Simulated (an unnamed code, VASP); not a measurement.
# Pd in VASP and in the unnamed code

```
CELL_PARAMETERS angstrom
0.00000 1.91947 1.91947
1.91947 0.00000 1.91947
1.91947 1.91947 0.00000
ATOMIC_POSITIONS crystal
Pd 0.00000 0.00000 0.00000
```

Alike in both runs: functional LDA; k mesh 18 × 18 × 18; occupations gaussian, width 0.1 eV; no spin polarisation.

The unnamed code relaxed the structure, and its values are those at the end. VASP's run is a single point on that final structure, the one shown.

|  | VASP | unnamed code |
| --- | --- | --- |
| version | VASP 6.6.1 | unnamed code |
| potentials or method | VASP PAW LDA potentials, release 64 (Pd) | scalar-relativistic, plane waves, PAW |
| plane-wave cutoff (eV) | 520 | 420 |
| valence electrons in the cell | 10 | 18 |

|  | VASP | unnamed code | unnamed code less VASP |
| --- | --- | --- | --- |
| gap on the k mesh at the Fermi level (eV) | none | none | - |
| pressure (GPa) | 0.3 | 0.0 | -0.28 |

LDA's correlation is that of Perdew and Zunger in VASP and of Perdew and Wang (1992) in the unnamed code. A gap of «none» marks a metal or a gap that the smearing closes. VASP's potentials hold 10 valence electrons a cell and the unnamed code's 18, so a difference there can come from the potentials and not from the codes.

Run times:

- unnamed code: 18 s of wall time on 2 threads of an AMD EPYC (Zen 3), started by `dft run input.yaml --threads 2 --pin off --max-ram 5120MiB --backend cpu --events-out ev --progress --plain --runs-dir out`.

Each run was timed once on a shared host, so it is rough. The unnamed code's time covers its whole relaxation, of 6 steps. The unnamed code was a development build. These times show the scale of the cost.
